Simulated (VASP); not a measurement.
# BaTiO3 (P1) in VASP: single point with PBE

Aim: the single point of BaTiO3 with PBE.

Everything below comes from runs of VASP 6.6.1. Logs are shortened: lines on timing, memory, paths and dates and some standing lists are left out, and cuts for length are marked.

### 1 The cell of the first run

The typed cell holds 5 atoms: a = 3.973 Å, b = 4.148 Å, c = 4.062 Å, α = 92.14°, β = 87.20°, γ = 89.72°.

### 2 Single point, PBE (strain -0.0750 x Voigt [0, 0, 0, 0, 0, 1])

File INCAR:

```
ALGO = Normal ; EDIFF = 1E-6
ENCUT = 520 ; GGA = PE
ISIF = 2 ; ISMEAR = 0
LASPH = T ; LCHARG = F
LREAL = F ; LWAVE = F
NBANDS = 28 ; NELM = 80
PREC = Accurate ; SIGMA = 0.05
```

File KPOINTS:

```
k-points
0
Gamma
  6 6 6
```

File POSCAR:

```
BaTiO3
1.0
    2.8010833923      1.5456294833      2.3563003940
   -2.9250579898      1.7603597851      2.3563003940
    0.1239745976     -3.3059892684      2.3563003940
Ba Ti O
1 1 3
Direct
    0.0049545205      0.0049545205      0.0049545205
    0.5191875227      0.5191875227      0.5191875227
    0.4883938465      0.4883938465      0.9777702638
    0.4883938465      0.9777702638      0.4883938465
    0.9777702638      0.4883938465      0.4883938465
```

Potentials or basis: VASP PAW PBE potentials, release 64 (Ba_sv, Ti_sv, O).

Command:

```
> cat potpaw_PBE.64/Ba_sv/POTCAR potpaw_PBE.64/Ti_sv/POTCAR potpaw_PBE.64/O/POTCAR > POTCAR
> mpirun -np 1 vasp_std > vasp.out
```

OUTCAR:

```text
EDIFF = 1E-6
   ENCUT = 520
   GGA = PE
   ISIF = 2
   ISMEAR = 0
   LASPH = T
   LREAL = F
   NELM = 80
   PREC = Accurate

 ion  position               nearest neighbor table
   1  0.005  0.005  0.005-   5 2.75   4 2.77   4 2.78   3 2.79   4 2.82   3 2.87   3 2.87   5 2.95
                             5 2.96   5 2.96   3 2.98   4 3.01   2 3.38   2 3.43   2 3.45   2 3.48
   2  0.519  0.519  0.519-   5 1.82   3 1.87   4 1.91   5 2.17   3 2.21   4 2.25   1 3.38   1 3.43
                             1 3.45   1 3.48   1 3.55   1 3.58   1 3.64   1 3.65
   3  0.488  0.488  0.978-   2 1.87   2 2.21   1 2.79   1 2.87   1 2.87   1 2.98
   4  0.488  0.978  0.488-   2 1.91   2 2.25   1 2.77   1 2.78   1 2.82   1 3.01
   5  0.978  0.488  0.488-   2 1.82   2 2.17   1 2.75   1 2.95   1 2.96   1 2.96

  LATTYP: Found a triclinic cell.
 ALAT       =     5.5412197223
 B/A-ratio  =     0.7170460530
 C/A-ratio  =     0.7485951093
 COS(alpha) =     0.0048346752
 COS(beta)  =     0.0308842491
 COS(gamma) =     0.6811837246

  Lattice vectors:

 A1 = (  -2.6771087947,  -4.8516187517,   0.0000000000)
 A2 = (  -2.8010833923,  -1.5456294833,  -2.3563003940)
 A3 = (   2.9250579898,  -1.7603597851,  -2.3563003940)

Analysis of symmetry for initial positions (statically):
=====================================================================
 Subroutine PRICEL returns:
 Original cell was already a primitive cell.

 Routine SETGRP: Setting up the symmetry group for a
 triclinic supercell.

 Subroutine GETGRP returns: Found  1 space group operations
 (whereof  1 operations were pure point group operations)
 out of a pool of  2 trial point group operations.

The static configuration has the point symmetry C_1 .

Analysis of symmetry for dynamics (positions and initial velocities):
=====================================================================
 Subroutine PRICEL returns:
 Original cell was already a primitive cell.

 Routine SETGRP: Setting up the symmetry group for a
 triclinic supercell.

 Subroutine GETGRP returns: Found  1 space group operations
 (whereof  1 operations were pure point group operations)
 out of a pool of  2 trial point group operations.

The dynamic configuration has the point symmetry C_1 .

 Subroutine INISYM returns: Found  1 space group operations
 (whereof  1 operations are pure point group operations),
 and found     1 'primitive' translations

----------------------------------------------------------------------------------------

                                     Primitive cell

  volume of cell :      66.8150

  direct lattice vectors                    reciprocal lattice vectors
     2.801083392  1.545629483  2.356300394     0.178669943  0.107527230  0.141464702
    -2.925057990  1.760359785  2.356300394    -0.171097261  0.094410960  0.141464702
     0.123974598 -3.305989268  2.356300394    -0.007572682 -0.201938189  0.141464702

  length of vectors
     3.973309731  4.148129984  4.061660534     0.251986737  0.241246687  0.246675171

  position of ions in fractional coordinates (direct lattice)
     0.004954521  0.004954521  0.004954521
     0.519187523  0.519187523  0.519187523
     0.488393847  0.488393847  0.977770264
     0.488393847  0.977770264  0.488393847
     0.977770264  0.488393847  0.488393847

  ion indices of the primitive-cell ions
   primitive index   ion index
                 1           1
                 2           2
                 3           3
                 4           4
                 5           5

----------------------------------------------------------------------------------------

 KPOINTS: k-points

Automatic generation of k-mesh.
 Grid dimensions read from file:
 generate k-points for:    6    6    6

 Generating k-lattice:

  Cartesian coordinates                     Fractional coordinates (reciprocal lattice)
     0.029778324  0.017921205  0.023577450     0.166666667  0.000000000 -0.000000000
    -0.028516210  0.015735160  0.023577450     0.000000000  0.166666667  0.000000000
    -0.001262114 -0.033656365  0.023577450    -0.000000000 -0.000000000  0.166666667

  Length of vectors
     0.041997789  0.040207781  0.041112528

  Shift w.r.t. Gamma in fractional coordinates (k-lattice)
     0.000000000  0.000000000  0.000000000

 Subroutine IBZKPT returns following result:
 ===========================================

 Found    112 irreducible k-points:

 Following reciprocal coordinates:
            Coordinates               Weight
  0.000000  0.000000  0.000000      1.000000
  0.166667  0.000000 -0.000000      2.000000
  0.333333 -0.000000  0.000000      2.000000
  0.500000  0.000000  0.000000      1.000000
  0.000000  0.166667  0.000000      2.000000
  0.166667  0.166667  0.000000      2.000000
[... 16 lines left out ...]
  0.333333 -0.000000  0.166667      2.000000
  0.500000  0.000000  0.166667      2.000000
 [... further k-points ...]
   k-points           NKPTS =    112   k-points in BZ     NKDIM =    112   number of bands    NBANDS=     28
   number of dos      NEDOS =    301   number of ions     NIONS =      5
   total plane-waves  NPLWV =  28800
   dimension x,y,z NGX =    30 NGY =   32 NGZ =   30
   dimension x,y,z NGXF=    60 NGYF=   64 NGZF=   60
   ions per type =               1   1   3
   NGX,Y,Z   is equivalent  to a cutoff of  12.55, 12.82, 12.28 a.u.
   NGXF,Y,Z  is equivalent  to a cutoff of  25.10, 25.65, 24.56 a.u.
 SYSTEM =  unknown system
   PREC   = accura    normal or accurate (medium, high low for compatibility)
   ISTART =      0    job   : 0-new  1-cont  2-samecut
   ICHARG =      2    charge: 1-file 2-atom 10-const
   ISPIN  =      1    spin polarized calculation?
   LNONCOLLINEAR =      F non collinear calculations
   LSORBIT =      F    spin-orbit coupling
   LASPH  =      T    aspherical Exc in radial PAW
   ENCUT  =  520.0 eV  38.22 Ry    6.18 a.u.   7.39  7.71  7.55*2*pi/ulx,y,z
   NELM   =     80;   NELMIN=  2; NELMDL= -5     # of ELM steps
   EDIFF  = 0.1E-05   stopping-criterion for ELM
   LREAL  =      F    real-space projection
[... 7 lines left out ...]
   TEBEG  =    0.0;   TEEND  =   0.0 temperature during run
   PSTRESS=    0.0 pullay stress
   NELECT =      40.0000    total number of electrons
   NUPDOWN=      -1.0000    fix difference up-down
   EMIN   =  10.00;   EMAX   =-10.00  energy-range for DOS
   EFERMI =   0.00;   METHOD = LEGACY
   ISMEAR =     0;   SIGMA  =   0.05  broadening in eV -4-tet -1-fermi 0-gaus
   EFERMI_NEDOS =   21; number of points for ismear=-14 and -15
   IALGO  =     38    algorithm
   IMIX   =      4    mixing-type and parameters
     AMIX     =   0.40;   BMIX     =  1.00
     AMIX_MAG =   1.60;   BMIX_MAG =  1.00
  volume/ion in A,a.u.               =      13.36        90.18
  Fermi-wavevector in a.u.,A,eV,Ry     =   1.379760  2.607367 25.901906  1.903736
  Thomas-Fermi vector in A             =   2.504699
   LORBIT       =      0    0 simple, 1 ext, 2 COOP (PROOUT), +10 PAW based schemes
   GGA     = PE    functional components
   LHFCALC =     F    Hartree Fock is set to
   AEXX    =    0.0000 exact exchange contribution
   IVDW    =     0    specifies the selected vdW correction
   LEPSILON=     F    determine dielectric tensor
   LRPA    =     F    only Hartree local field effects (RPA)
 non-spin polarized calculation
 Gauss-broadening in eV      SIGMA  =   0.05
  energy-cutoff  :      520.00
  volume of cell :       66.82
 maximum number of plane-waves:      1814
 NGX is ok and might be reduce to    30

 number of electron      40.0000002 magnetization

 Free energy of the ion-electron system (eV)
  ---------------------------------------------------
  ext. energy  EPLUGINS =         0.00000000
  ---------------------------------------------------
  free energy    TOTEN  =       -39.92898873 eV

  energy without entropy =      -39.92898873  energy(sigma->0) =      -39.92898873

 E-fermi :   3.7984     XC(G=0): -11.0131

 val. band max:        3.5106811141   @ k =   0.5000   0.5000   0.5000
 cond. band min:       5.9069296980   @ k =   0.0000   0.0000   0.0000
 fundamental gap:      2.3962485839
 Fermi energy:         3.7983710428

 k-point     1 :       0.0000    0.0000    0.0000
  band No.  band energies     occupation
      1     -52.8485      2.00000
      2     -29.1425      2.00000
      3     -29.1064      2.00000
      4     -29.0690      2.00000
      5     -21.4546      2.00000
      6     -13.3065      2.00000
[... 20 lines left out ...]
     27       8.6993      0.00000
     28      10.3423      0.00000

 k-point     2 :       0.1667    0.0000   -0.0000
  band No.  band energies     occupation
      1     -52.8482      2.00000
      2     -29.1542      2.00000
      3     -29.1081      2.00000
      4     -29.0687      2.00000
      5     -21.4273      2.00000
      6     -13.2652      2.00000
[... 20 lines left out ...]
     27       9.1934      0.00000
     28      11.0164      0.00000

 k-point     3 :       0.3333   -0.0000    0.0000
  band No.  band energies     occupation
      1     -52.8477      2.00000
      2     -29.1802      2.00000
      3     -29.1091      2.00000
      4     -29.0679      2.00000
      5     -21.3717      2.00000
      6     -13.2975      2.00000
[... 20 lines left out ...]
     27      10.2429      0.00000
     28      11.5617      0.00000

 k-point     4 :       0.5000    0.0000    0.0000
  band No.  band energies     occupation
      1     -52.8474      2.00000
      2     -29.1937      2.00000
      3     -29.1091      2.00000
      4     -29.0675      2.00000
      5     -21.3433      2.00000
      6     -13.3566      2.00000
[... 578 lines left out ...]
     27       9.5540      0.00000
     28      11.4124      0.00000

 k-point    23 :       0.3333   -0.0000    0.1667
  band No.  band energies     occupation
      1     -52.8475      2.00000
      2     -29.1798      2.00000
      3     -29.1162      2.00000
      4     -29.0707      2.00000
      5     -21.3570      2.00000
      6     -13.1952      2.00000
[... 20 lines left out ...]
     27      10.5739      0.00000
     28      11.8605      0.00000

 k-point    24 :       0.5000    0.0000    0.1667
  band No.  band energies     occupation
      1     -52.8472      2.00000
      2     -29.1932      2.00000
      3     -29.1163      2.00000
      4     -29.0702      2.00000
      5     -21.3287      2.00000
      6     -13.2378      2.00000
[... 20 lines left out ...]
     27      11.3619      0.00000
     28      11.8625      0.00000

 [... further k-points ...]

------------------------ aborting loop because EDIFF is reached ----------------------------------------

  FORCE on cell =-STRESS in cart. coord.  units (eV):
  Direction    XX          YY          ZZ          XY          YZ          ZX
  --------------------------------------------------------------------------------------
  -------------------------------------------------------------------------------------
  Total        1.0722709      0.9922735      0.8435496      3.3238148      0.0580819     -0.2644384
  in kB       25.7122936     23.7940132     20.2277199     79.7027180      1.3927625     -6.3410448
  external PRESSURE =      23.2446756 kB  Pullay stress =       0.0000000 kB

 VOLUME and BASIS-vectors are now :
 -----------------------------------------------------------------------------
  energy-cutoff  :      520.00
  volume of cell :       66.82
      direct lattice vectors                 reciprocal lattice vectors
     2.801083392  1.545629483  2.356300394     0.178669943  0.107527230  0.141464702
    -2.925057990  1.760359785  2.356300394    -0.171097261  0.094410960  0.141464702
     0.123974598 -3.305989268  2.356300394    -0.007572682 -0.201938189  0.141464702

 POSITION                                       TOTAL-FORCE (eV/Angst)
 -----------------------------------------------------------------------------------
      0.00000      0.00000      0.03502        -0.005691     -0.006280     -0.042161
      0.00000      0.00000      3.67009        -0.420365     -0.049816     -0.121751
      0.06067     -1.61787      4.60553        -0.142035     -0.027851      0.030772
     -1.43145      0.86148      4.60553         0.219330     -0.202071     -0.089912
      1.37078      0.75639      4.60553         0.348761      0.286019      0.223051
 -----------------------------------------------------------------------------------
    total drift:                                0.000972      0.000224      0.000355

  FREE ENERGIE OF THE ION-ELECTRON SYSTEM (eV)
  ---------------------------------------------------
  free  energy   TOTEN  =       -39.9289887278 eV

  energy  without entropy=      -39.9289887278  energy(sigma->0) =      -39.92898873
```

Run time: 2.9 min. Hardware: 1 thread of Oxide Virtual Turin-like, shared host; peak memory 0.29 GiB.

What came out:

| Item | Value |
| --- | --- |
| Free energy | -39.9290 eV |
| Pressure | 2.3 GPa |
| Largest force | 0.503 eV/Å |
| Band gap on the k mesh | 2.40 eV (least direct gap 2.85 eV) |

Forces in eV/Å, atoms in the order of the input:
```
Ba  -0.006 -0.006 -0.042
Ti  -0.420 -0.050 -0.122
O   -0.142 -0.028  0.031
O    0.219 -0.202 -0.090
O    0.349  0.286  0.223
```

Caveat: the cell differs from its parent crystal (strain -0.0750 x Voigt [0, 0, 0, 0, 0, 1]); spin-orbit coupling is left out, which moves the levels of the heavy elements. A k mesh can miss the band edges.
